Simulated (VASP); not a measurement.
A run of VASP 6.6.1 is set up as follows.

Contents of INCAR:

```
SYSTEM = SiGe4
PREC     = Accurate       ! precision mode
ENCUT    = 520            ! plane-wave cutoff, eV
EDIFF    = 1E-6           ! SCF threshold, eV
ISMEAR   = 0              ! smearing method
SIGMA    = 0.1            ! smearing width, eV
LREAL    = .FALSE.        ! projectors in reciprocal space
LASPH    = .TRUE.         ! aspherical terms in the spheres
NELM     = 80             ! most SCF steps
ALGO     = Normal         ! electronic algorithm
ISIF     = 2              ! what is computed and relaxed
LWAVE    = .FALSE.        ! write WAVECAR
LCHARG   = .FALSE.        ! write CHGCAR
LDIPOL   = .TRUE.       
IDIPOL   = 3            
DIPOL    = 0.5 0.5 0.350
GGA      = PE             ! functional
NBANDS   = 38             ! bands
```

Contents of KPOINTS:

```
regular mesh
0
G
  7 7 1
  0 0 0
```

File POSCAR:

```
SiGe4
1.0
    4.0740542171      0.0000000000      0.0000000000
    0.0000000000      4.0740542171      0.0000000000
    0.0000000000      0.0000000000     19.8557569412
Ge Si
4 1
Direct
    0.0000000000      0.5000000000      0.2014529092
    0.0000000000      0.0000000000      0.2739958843
    0.5000000000      0.0000000000      0.3493666172
    0.5000000000      0.5000000000      0.4208228861
    0.5000000000      0.8750000000      0.5055597299
```

Potentials or basis: VASP PAW PBE potentials, release 64 (Ge_d, Si).

Launch:

```console
$ cat potpaw_PBE.64/Ge_d/POTCAR potpaw_PBE.64/Si/POTCAR > POTCAR
$ mpirun -np 1 vasp_std > vasp.out
```

Problem. Estimate the band gap on the k mesh.

Solution. Zero (bands 30 and 31 overlap by 1.01 eV).

Problem. What does it give for the largest force?

Solution. 1.066 eV/Å.

Forces on the atoms (eV/Å):
```
Ge   0.000 -0.002 -0.211
Ge   0.000  0.010  0.213
Ge   0.000  0.308 -0.420
Ge   0.000 -0.976  0.427
Si   0.000  0.660 -0.009
```

The PBE single point behind this (5 atoms in its input) took 3.9 min (wall time) on one MPI rank of Intel Xeon Platinum 8488C (Sapphire Rapids). The host was shared, so the time is rough.
